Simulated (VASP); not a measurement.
Crystal: TiO.

```xyz
2
Lattice="3.0543 -0.0506 0.0119 -1.5710 2.6498 -0.0139 0.0127 -0.0099 3.2779" Properties=species:S:1:pos:R:3 pbc="T T T"
Ti    1.5514    0.7598   -0.1028
O    -0.1086   -0.0856    1.4812
```

This cell differs from its parent crystal: atoms moved at random and the cell strained at random.

Base run:

| Item | Value |
| --- | --- |
| Program | VASP 6.6.1 |
| Functional | PBEsol |
| Potentials or basis | VASP PAW PBE potentials, release 64 (Ti_sv, O) |
| Cutoff | 520 eV |
| k mesh | 12 × 12 × 8 |
| Occupations | gaussian, width 0.1 eV |
| Spin | no spin polarisation |

Its results: band gap on the k mesh 0.12 eV, indirect (least direct gap 0.33 eV); pressure -40.1 GPa; largest force 0.347 eV/Å.

Task: The run is repeated on the same cell with these changes: k mesh from 12 × 12 × 8 to 4 × 4 × 2. What comes out?

Result: Band gap on the k mesh 0.41 eV, direct; pressure -39.9 GPa; largest force 0.386 eV/Å.

Caveats: some runs use coarse meshes; the PAW data sets were made with another functional, which shifts forces and pressure a little.

A k mesh can miss the band edges.

Cost: of two timed runs behind this (PBEsol single point; inputs of 2 atoms), the shorter took 4.1 s of wall time and the longer 63 s, on one MPI rank of Intel Xeon 6975P-C (Granite Rapids). Launch command: `mpirun -np 1 vasp_std > vasp.out`. The hosts were shared with other jobs, which can slow a run.
